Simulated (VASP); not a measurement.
**Ti2SeS: single point with PBE**

Crystal: Ti2SeS.

```xyz
4
Lattice="3.5867 0.0000 0.0000 0.0000 3.5867 0.0000 0.0000 0.0000 5.1856" Properties=species:S:1:pos:R:3 pbc="T T T"
Ti    0.0000    0.0000    2.5928
Ti    1.7933    1.7933    0.0000
Se    0.0000    0.0000    0.0000
S     1.7933    1.7933    2.5928
```

The cell was generated, and may not be a known phase.

```yaml
Program: VASP 6.6.1
Task: single point
Functional: PBE
Potentials_or_basis: VASP PAW PBE potentials, release 64 (Ti_sv, Se, S)
Cutoff: 500 eV
k_mesh: 4 × 4 × 3
Occupations: gaussian, width 0.15 eV
Spin: collinear spin
Starting_moments: "[1.0, 1.0, 0.0, 0.0] μB"
```

```yaml
Pressure: 0.2 GPa
Band_gap_on_the_k_mesh: zero (filled and empty bands overlap)
Net_moment: 0.00 μB per cell
Valence_electrons_inside_the_program's_atomic_spheres: Ti 10.21, 10.27; Se 4.04; S 3.74
```

Stress tensor (GPa, compression positive):
```
0.19 0.00 0.00
0.00 0.19 0.00
0.00 0.00 0.08
```

Levels at points of the mesh, in eV from the Fermi level:
Spin up:
| k point | band 16 | band 17 | band 18 | band 19 | band 20 | band 21 |
| --- | --- | --- | --- | --- | --- | --- |
| (0.00, 0.00, 0.00) | -2.44 | -2.44 | -1.06 | -0.91 | -0.91 | -0.63 |
| (0.50, 0.00, 0.00) | -4.78 | 0.17 | 0.19 | 0.57 | 0.60 | 0.78 |
| (0.50, 0.50, 0.00) | -3.97 | -2.59 | -2.59 | 0.12 | 0.16 | 1.07 |
Spin down:
```tsv
k point	band 14	band 15	band 16	band 17	band 18	band 19	band 20	band 21	band 22	band 23
(0.00, 0.00, 0.00)	-2.61	-2.50	-2.44	-2.44	-1.06	-0.91	-0.91	-0.63	-0.56	0.09
(0.50, 0.00, 0.00)	-5.32	-4.89	-4.78	0.17	0.19	0.56	0.61	0.78	0.98	1.00
(0.50, 0.50, 0.00)	-4.20	-4.20	-3.97	-2.59	-2.59	0.12	0.16	1.07	1.07	1.11
```

Run time: 79 s on 1 thread of Intel Xeon 8481C (shared host), peak memory 0.22 GiB.

Caveat: the k points lie up to 0.44 Å⁻¹ apart, too coarse for converged energies and pressures of a metal.
